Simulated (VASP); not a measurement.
Crystal: Li3Pb.

```xyz
4
Lattice="0.0000 3.3435 3.3435 3.3435 0.0000 3.3435 3.3435 3.3435 0.0000" Properties=species:S:1:pos:R:3 pbc="T T T"
Li    3.3435    3.3435    3.3435
Li    1.6718    1.6718    1.6718
Li    5.0152    5.0152    5.0152
Pb    0.0000    0.0000    0.0000
```

```yaml
Program: VASP 6.6.1
Task: relaxation of cell and atoms
Functional: BLYP
Dispersion: D3(BJ)
Potentials_or_basis: VASP PAW PBE potentials, release 64 (Li_sv, Pb_d)
Cutoff: 600 eV
k_mesh: 7 × 7 × 7
Occupations: fermi-dirac, width 0.1 eV
Spin: no spin polarisation
```

At the start: pressure -4.5 GPa; volume 18.69 Å³/atom.

Question: Where does the relaxation end?

Answer: Over 4 steps the energy falls by 49.5 meV/atom and the volume is 15.59 Å³/atom (-16.6 %); space group Fm-3m (No. 225, to 0.1 Å) before and after.

The path:
| step | energy change (eV) | largest force (eV/Å) | pressure (GPa) | volume (Å³) |
| --- | --- | --- | --- | --- |
| 1 | 0.0000 | 0.0000 | -4.45 | 74.75 |
| 2 | -0.1290 | 0.0000 | -3.01 | 69.27 |
| 3 | -0.1971 | 0.0000 | -0.43 | 63.22 |
| 4 | -0.1980 | 0.0000 | 0.06 | 62.36 |

Final structure:
```
Li Pb
1.0
     0.00000    3.14745    3.14745
     3.14745    0.00000    3.14745
     3.14745    3.14745    0.00000
Li Pb
3 1
Cartesian
  3.1474 3.1474 3.1474
  1.5737 1.5737 1.5737
  4.7212 4.7212 4.7212
  3.1474 6.2949 3.1474
```

Caveat: the cutoff is under 1.25 times the usual one of these potentials, so pressure, stress and relaxed cells hold a basis-set (Pulay) error; the volume moved by over 15 % at a fixed basis, so the end points are rough; the PAW data sets were made with another functional, which shifts forces and pressure a little.

The BLYP+D3(BJ) cell relaxation behind this (4 atoms in its input) needed 2 min of wall time on one MPI rank of Intel Xeon 8481C. Command: `mpirun -np 1 vasp_std > vasp.out`. The host was shared, so the time is rough.
